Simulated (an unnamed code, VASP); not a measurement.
**One calculation of As, two programs**

```
As
1.0
     1.85801   -5.36865    0.00000
     1.85801    5.36865    0.00000
     0.00000    0.00000    4.23259
As
4
Direct
  0.11271 0.88729 0.05480
  0.61271 0.38729 0.44520
  0.88729 0.11271 0.94520
  0.38729 0.61271 0.55480
```

Alike in both runs: functional LDA; k mesh 14 × 14 × 12; occupations gaussian, width 0.05 eV; no spin polarisation.

The unnamed code relaxed the structure, and its values are those at the end. VASP's run is a single point on that final structure, the one shown.

|  | VASP | unnamed code |
| --- | --- | --- |
| version | VASP 6.6.1 | unnamed code |
| potentials or method | VASP PAW LDA potentials, release 64 (As) | scalar-relativistic, plane waves, PAW |
| plane-wave cutoff (eV) | 500 | 420 |
| valence electrons in the cell | 20 | 60 |

|  | VASP | unnamed code | unnamed code less VASP |
| --- | --- | --- | --- |
| gap on the k mesh at the Fermi level (eV) | none | none | - |
| pressure (GPa) | 0.5 | 0.0 | -0.48 |
| rms of the force components (eV/Å) | 0.046 | 0.000 | -0.0457 |

LDA's correlation is that of Perdew and Zunger in VASP and of Perdew and Wang (1992) in the unnamed code. A gap of «none» marks a metal or a gap that the smearing closes. VASP's potentials hold 20 valence electrons a cell and the unnamed code's 60, so a difference there can come from the potentials and not from the codes.

Cost of the runs:

- unnamed code: 153 s of wall time on 4 threads of an AMD EPYC 7R13 (Zen 3), started by `dft run input.yaml --threads 4 --pin off --max-ram 8192MiB --backend cpu --events-out ev --progress --plain --runs-dir out`.

Each run was timed once on a shared host, so it is rough. The unnamed code's time covers its whole relaxation, of 9 steps. The unnamed code was a development build.
